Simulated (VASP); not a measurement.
# InP (Imm2) in VASP: a series of runs

InP is run at these levels: LDA; tasks: single point.

Everything below comes from runs of VASP 6.6.1. Logs are shortened: lines on timing, memory, paths and dates and some standing lists are left out, and cuts for length are marked.

### Step 1. The cell of the first run

Symmetry: Imm2, No. 44, orthorhombic system. Conventional cell: a = 4.061 Å, b = 4.227 Å, c = 5.861 Å, α = 90.00°, β = 90.00°, γ = 90.00°. In (site symmetry mm2) has 4 P at 2.50 to 2.57 Å within 3.3 Å. P (site symmetry mm2) has 4 In at 2.50 to 2.57 Å within 3.3 Å.

### Step 2. Single point, LDA (strain -0.0400 x Voigt [0, 0, 0, 0, 1, 0])

Contents of INCAR:

```
PREC = Accurate ; ENCUT = 500
EDIFF = 1E-6 ; ISMEAR = 0
SIGMA = 0.05 ; LREAL = F
LASPH = T ; NELM = 120
ALGO = Normal ; ISIF = 2
LWAVE = F ; LCHARG = F
NBANDS = 16 ; GGA_COMPAT = F
```

Contents of KPOINTS:

```
regular mesh
0
Gamma
  4 4 4
```

Contents of POSCAR:

```
InP
1.0
   -0.0586100000      2.9305000000      2.9305000000
    2.8718900000      0.0000000000      2.8718900000
    2.9305000000      2.9305000000     -0.0586100000
In P
1 1
Direct
    0.0000000000      0.0000000000      0.0000000000
    0.7500000000      0.7500000000      0.7500000000
```

Potentials or basis: VASP PAW LDA potentials, release 64 (In_d, P).

Started as:

```console
> cat potpaw_LDA.64/In_d/POTCAR potpaw_LDA.64/P/POTCAR > POTCAR
> mpirun -np 1 vasp_std > vasp.out
```

OUTCAR:

```text
PREC = Accurate
   ENCUT = 500
   EDIFF = 1E-6
   ISMEAR = 0
   LREAL = F
   LASPH = T
   NELM = 120
   ISIF = 2

 ion  position               nearest neighbor table
   1  0.000  0.000  0.000-   2 2.50   2 2.50   2 2.57   2 2.57
   2  0.750  0.750  0.750-   1 2.50   1 2.50   1 2.57   1 2.57

  LATTYP: Found a body centered orthorhombic cell.
 ALAT       =     4.0614657876
 B/A-ratio  =     1.0408163265
 C/A-ratio  =     1.4430750636

  Lattice vectors:

 A1 = (   2.9305000000,  -2.9305000000,  -0.0586100000)
 A2 = (  -2.9305000000,  -2.9305000000,   0.0586100000)
 A3 = (   0.0586100000,   2.9305000000,  -2.9305000000)

Analysis of symmetry for initial positions (statically):
=====================================================================
 Subroutine PRICEL returns:
 Original cell was already a primitive cell.

 Routine SETGRP: Setting up the symmetry group for a
 body centered orthorhombic supercell.

 Subroutine GETGRP returns: Found  4 space group operations
 (whereof  4 operations were pure point group operations)
 out of a pool of  8 trial point group operations.

The static configuration has the point symmetry C_2v.

Analysis of symmetry for dynamics (positions and initial velocities):
=====================================================================
 Subroutine PRICEL returns:
 Original cell was already a primitive cell.

 Routine SETGRP: Setting up the symmetry group for a
 body centered orthorhombic supercell.

 Subroutine GETGRP returns: Found  4 space group operations
 (whereof  4 operations were pure point group operations)
 out of a pool of  8 trial point group operations.

The dynamic configuration has the point symmetry C_2v.

 Subroutine INISYM returns: Found  4 space group operations
 (whereof  4 operations are pure point group operations),
 and found     1 'primitive' translations

----------------------------------------------------------------------------------------

                                     Primitive cell

  volume of cell :      50.3131

  direct lattice vectors                    reciprocal lattice vectors
    -0.058610000  2.930500000  2.930500000    -0.167273871  0.170619348  0.167273871
     2.871890000  0.000000000  2.871890000     0.174101376 -0.170619348  0.174101376
     2.930500000  2.930500000 -0.058610000     0.167273871  0.170619348 -0.167273871

  length of vectors
     4.144767259  4.061465788  4.144767259     0.291671147  0.299555571  0.291671147

  position of ions in fractional coordinates (direct lattice)
     0.000000000  0.000000000  0.000000000
     0.750000000  0.750000000  0.750000000

  ion indices of the primitive-cell ions
   primitive index   ion index
                 1           1
                 2           2

----------------------------------------------------------------------------------------

 KPOINTS: regular mesh

Automatic generation of k-mesh.
 Grid dimensions read from file:
 generate k-points for:    4    4    4

 Generating k-lattice:

  Cartesian coordinates                     Fractional coordinates (reciprocal lattice)
    -0.041818468  0.042654837  0.041818468     0.250000000  0.000000000  0.000000000
     0.043525344 -0.042654837  0.043525344     0.000000000  0.250000000  0.000000000
     0.041818468  0.042654837 -0.041818468     0.000000000  0.000000000  0.250000000

  Length of vectors
     0.072917787  0.074888893  0.072917787

  Shift w.r.t. Gamma in fractional coordinates (k-lattice)
     0.000000000  0.000000000  0.000000000

 Subroutine IBZKPT returns following result:
 ===========================================

 Found     18 irreducible k-points:

 Following reciprocal coordinates:
            Coordinates               Weight
  0.000000  0.000000  0.000000      1.000000
  0.250000  0.000000 -0.000000      4.000000
  0.500000  0.000000 -0.000000      2.000000
 -0.000000  0.250000 -0.000000      4.000000
  0.250000  0.250000 -0.000000      4.000000
  0.500000  0.250000 -0.000000      8.000000
[... 10 lines left out ...]
  0.500000 -0.250000  0.250000      4.000000
  0.500000  0.000000  0.500000      1.000000
   k-points           NKPTS =     18   k-points in BZ     NKDIM =     18   number of bands    NBANDS=     16
   number of dos      NEDOS =    301   number of ions     NIONS =      2
   total plane-waves  NPLWV =  27000
   dimension x,y,z NGX =    30 NGY =   30 NGZ =   30
   dimension x,y,z NGXF=    60 NGYF=   60 NGZF=   60
   ions per type =               1   1
   NGX,Y,Z   is equivalent  to a cutoff of  12.03, 12.28, 12.03 a.u.
   NGXF,Y,Z  is equivalent  to a cutoff of  24.07, 24.56, 24.07 a.u.
 SYSTEM =  unknown system
   PREC   = accura    normal or accurate (medium, high low for compatibility)
   ISTART =      0    job   : 0-new  1-cont  2-samecut
   ICHARG =      2    charge: 1-file 2-atom 10-const
   ISPIN  =      1    spin polarized calculation?
   LNONCOLLINEAR =      F non collinear calculations
   LSORBIT =      F    spin-orbit coupling
   LASPH  =      T    aspherical Exc in radial PAW
   ENCUT  =  500.0 eV  36.75 Ry    6.06 a.u.   7.56  7.40  7.56*2*pi/ulx,y,z
   NELM   =    120;   NELMIN=  2; NELMDL= -5     # of ELM steps
   EDIFF  = 0.1E-05   stopping-criterion for ELM
   LREAL  =      F    real-space projection
   EDIFFG = 0.1E-04   stopping-criterion for IOM
   NSW    =      0    number of steps for IOM
   IBRION =     -1    ionic relax: 0-MD 1-quasi-New 2-CG
   NFREE  =      0    steps in history (QN), initial steepest desc. (CG)
   ISIF   =      2    stress and relaxation
   ISYM   =      2    0-nonsym 1-usesym 2-fastsym
   POTIM  = 0.5000    time-step for ionic-motion
   TEBEG  =    0.0;   TEEND  =   0.0 temperature during run
   PSTRESS=    0.0 pullay stress
   NELECT =      18.0000    total number of electrons
   NUPDOWN=      -1.0000    fix difference up-down
   EMIN   =  10.00;   EMAX   =-10.00  energy-range for DOS
   EFERMI =   0.00;   METHOD = LEGACY
   ISMEAR =     0;   SIGMA  =   0.05  broadening in eV -4-tet -1-fermi 0-gaus
   EFERMI_NEDOS =   21; number of points for ismear=-14 and -15
   IALGO  =     38    algorithm
   IMIX   =      4    mixing-type and parameters
     AMIX     =   0.40;   BMIX     =  1.00
     AMIX_MAG =   1.60;   BMIX_MAG =  1.00
  volume/ion in A,a.u.               =      25.16       169.76
  Fermi-wavevector in a.u.,A,eV,Ry     =   1.162176  2.196194 18.376747  1.350653
  Thomas-Fermi vector in A             =   2.298740
   LORBIT       =      0    0 simple, 1 ext, 2 COOP (PROOUT), +10 PAW based schemes
   GGA     = CA    functional components
   LHFCALC =     F    Hartree Fock is set to
   AEXX    =    0.0000 exact exchange contribution
   IVDW    =     0    specifies the selected vdW correction
   LEPSILON=     F    determine dielectric tensor
   LRPA    =     F    only Hartree local field effects (RPA)
 non-spin polarized calculation
 Gauss-broadening in eV      SIGMA  =   0.05
  energy-cutoff  :      500.00
  volume of cell :       50.31
 maximum number of plane-waves:      1295
   NGX = 15   NGY = 15   NGZ = 15

 number of electron      18.0000002 magnetization

 Free energy of the ion-electron system (eV)
  ---------------------------------------------------
  ext. energy  EPLUGINS =         0.00000000
  ---------------------------------------------------
  free energy    TOTEN  =        -9.53239478 eV

  energy without entropy =       -9.53239478  energy(sigma->0) =       -9.53239478

 E-fermi :   5.3289     XC(G=0):  -9.6010

 val. band max:        5.1212466652   @ k =   0.0000   0.0000   0.0000
 cond. band min:       5.5359454935   @ k =   0.0000   0.0000   0.0000
 fundamental gap:      0.4146988283
 Fermi energy:         5.3288864146

 k-point     1 :       0.0000    0.0000    0.0000
  band No.  band energies     occupation
      1      -9.1925      2.00000
      2      -9.1847      2.00000
      3      -9.1715      2.00000
      4      -9.0292      2.00000
      5      -9.0283      2.00000
      6      -6.4975      2.00000
[... 8 lines left out ...]
     15      14.4884      0.00000
     16      14.5006      0.00000

 k-point     2 :       0.2500    0.0000   -0.0000
  band No.  band energies     occupation
      1      -9.2358      2.00000
      2      -9.1701      2.00000
      3      -9.1571      2.00000
      4      -9.0274      2.00000
      5      -9.0244      2.00000
      6      -5.8413      2.00000
[... 8 lines left out ...]
     15      13.7568      0.00000
     16      14.0071      0.00000

 k-point     3 :       0.5000    0.0000   -0.0000
  band No.  band energies     occupation
      1      -9.2877      2.00000
      2      -9.1540      2.00000
      3      -9.1440      2.00000
      4      -9.0185      2.00000
      5      -9.0137      2.00000
      6      -4.8295      2.00000
[... 8 lines left out ...]
     15      15.3616      0.00000
     16      15.7896      0.00000

 k-point     4 :      -0.0000    0.2500   -0.0000
  band No.  band energies     occupation
      1      -9.2567      2.00000
      2      -9.1564      2.00000
      3      -9.1470      2.00000
      4      -9.0275      2.00000
      5      -9.0259      2.00000
      6      -5.7848      2.00000
[... 8 lines left out ...]
     15      13.5834      0.00000
     16      13.8699      0.00000

 k-point     5 :       0.2500    0.2500   -0.0000
  band No.  band energies     occupation
      1      -9.2861      2.00000
      2      -9.1304      2.00000
      3      -9.1284      2.00000
      4      -9.0529      2.00000
      5      -9.0113      2.00000
      6      -5.5867      2.00000
[... 8 lines left out ...]
     15      15.0190      0.00000
     16      16.8734      0.00000

 k-point     6 :       0.5000    0.2500   -0.0000
  band No.  band energies     occupation
      1      -9.3180      2.00000
      2      -9.1237      2.00000
      3      -9.1069      2.00000
      4      -9.0499      2.00000
      5      -9.0092      2.00000
      6      -4.5290      2.00000
[... 8 lines left out ...]
     15      15.5794      0.00000
     16      16.7931      0.00000

 k-point     7 :      -0.2500    0.2500   -0.0000
  band No.  band energies     occupation
      1      -9.2958      2.00000
      2      -9.1386      2.00000
      3      -9.1237      2.00000
      4      -9.0306      2.00000
      5      -9.0238      2.00000
      6      -4.8769      2.00000
[... 8 lines left out ...]
     15      15.2357      0.00000
     16      16.7636      0.00000

 k-point     8 :      -0.0000    0.5000   -0.0000
  band No.  band energies     occupation
      1      -9.3159      2.00000
      2      -9.1382      2.00000
      3      -9.1325      2.00000
      4      -9.0159      2.00000
      5      -9.0116      2.00000
      6      -4.6431      2.00000
[... 8 lines left out ...]
     15      15.4937      0.00000
     16      15.8108      0.00000

 k-point     9 :       0.2500    0.5000    0.0000
  band No.  band energies     occupation
      1      -9.3318      2.00000
      2      -9.1153      2.00000
      3      -9.1035      2.00000
      4      -9.0495      2.00000
      5      -9.0053      2.00000
      6      -4.4142      2.00000
[... 8 lines left out ...]
     15      15.8777      0.00000
     16      16.8899      0.00000
[... 58 lines left out ...]
 k-point    13 :      -0.2500    0.0000    0.2500
  band No.  band energies     occupation
      1      -9.2835      2.00000
      2      -9.1418      2.00000
      3      -9.1347      2.00000
      4      -9.0281      2.00000
      5      -9.0260      2.00000
      6      -4.9646      2.00000
[... 8 lines left out ...]
     15      14.8456      0.00000
     16      16.5082      0.00000

 k-point    14 :       0.2500    0.5000    0.2500
  band No.  band energies     occupation
      1      -9.3084      2.00000
      2      -9.1339      2.00000
      3      -9.1142      2.00000
      4      -9.0344      2.00000
      5      -9.0198      2.00000
      6      -4.7846      2.00000
[... 8 lines left out ...]
     15      15.6389      0.00000
     16      16.9710      0.00000

 k-point    15 :      -0.2500    0.5000    0.2500
  band No.  band energies     occupation
      1      -9.3347      2.00000
      2      -9.1194      2.00000
      3      -9.0847      2.00000
      4      -9.0506      2.00000
      5      -9.0130      2.00000
      6      -3.9726      2.00000
[... 8 lines left out ...]
     15      16.1260      0.00000
     16      16.9641      0.00000

 k-point    16 :       0.2500   -0.2500    0.2500
  band No.  band energies     occupation
      1      -9.3252      2.00000
      2      -9.1300      2.00000
      3      -9.0932      2.00000
      4      -9.0496      2.00000
      5      -9.0081      2.00000
      6      -4.4286      2.00000
[... 8 lines left out ...]
     15      15.7168      0.00000
     16      16.8133      0.00000

 k-point    17 :       0.5000   -0.2500    0.2500
  band No.  band energies     occupation
      1      -9.3321      2.00000
      2      -9.1248      2.00000
      3      -9.0819      2.00000
      4      -9.0499      2.00000
      5      -9.0138      2.00000
      6      -3.9818      2.00000
[... 8 lines left out ...]
     15      16.3010      0.00000
     16      16.8379      0.00000

 k-point    18 :       0.5000    0.0000    0.5000
  band No.  band energies     occupation
      1      -9.3654      2.00000
      2      -9.0930      2.00000
      3      -9.0823      2.00000
      4      -9.0602      2.00000
      5      -8.9928      2.00000
      6      -4.0707      2.00000
[... 8 lines left out ...]
     15      15.8353      0.00000
     16      16.7470      0.00000

------------------------ aborting loop because EDIFF is reached ----------------------------------------

  FORCE on cell =-STRESS in cart. coord.  units (eV):
  Direction    XX          YY          ZZ          XY          YZ          ZX
  --------------------------------------------------------------------------------------
  -------------------------------------------------------------------------------------
  Total       -0.2584342     -0.2745355     -0.2584342      0.0000000      0.0000000      0.8420233
  in kB       -8.2296066     -8.7423389     -8.2296066      0.0000000      0.0000000     26.8134854
  external PRESSURE =      -8.4005174 kB  Pullay stress =       0.0000000 kB

 VOLUME and BASIS-vectors are now :
 -----------------------------------------------------------------------------
  energy-cutoff  :      500.00
  volume of cell :       50.31
      direct lattice vectors                 reciprocal lattice vectors
    -0.058610000  2.930500000  2.930500000    -0.167273871  0.170619348  0.167273871
     2.871890000  0.000000000  2.871890000     0.174101376 -0.170619348  0.174101376
     2.930500000  2.930500000 -0.058610000     0.167273871  0.170619348 -0.167273871

 POSITION                                       TOTAL-FORCE (eV/Angst)
 -----------------------------------------------------------------------------------
      0.00000      0.00000      0.00000        -0.000000      0.297828     -0.000000
      4.30783      4.39575      4.30783         0.000000     -0.297828      0.000000
 -----------------------------------------------------------------------------------
    total drift:                                0.000000      0.000173      0.000000

  FREE ENERGIE OF THE ION-ELECTRON SYSTEM (eV)
  ---------------------------------------------------
  free  energy   TOTEN  =        -9.5323947776 eV

  energy  without entropy=       -9.5323947776  energy(sigma->0) =       -9.53239478
```

Run time: 7.1 s. Hardware: 1 thread of Intel Xeon 6975P-C (Granite Rapids), shared host; peak memory 0.15 GiB.

What came out:

```
Free energy            : -9.5324 eV
Pressure               : -0.8 GPa
Largest force          : 0.298 eV/Å
Band gap on the k mesh : 0.41 eV, direct
```

Forces on the atoms (eV/Å):
```
In   0.000  0.298  0.000
P    0.000 -0.298  0.000
```

Stress tensor (GPa, compression positive):
```
-0.82  0.00  2.68
 0.00 -0.87  0.00
 2.68  0.00 -0.82
```

Caveat: the k points lie up to 0.47 Å⁻¹ apart; the cell differs from its parent crystal (strain -0.0400 x Voigt [0, 0, 0, 0, 1, 0]); spin-orbit coupling is left out, which moves the levels of the heavy elements.

(Part 1 of 3 ends here.)
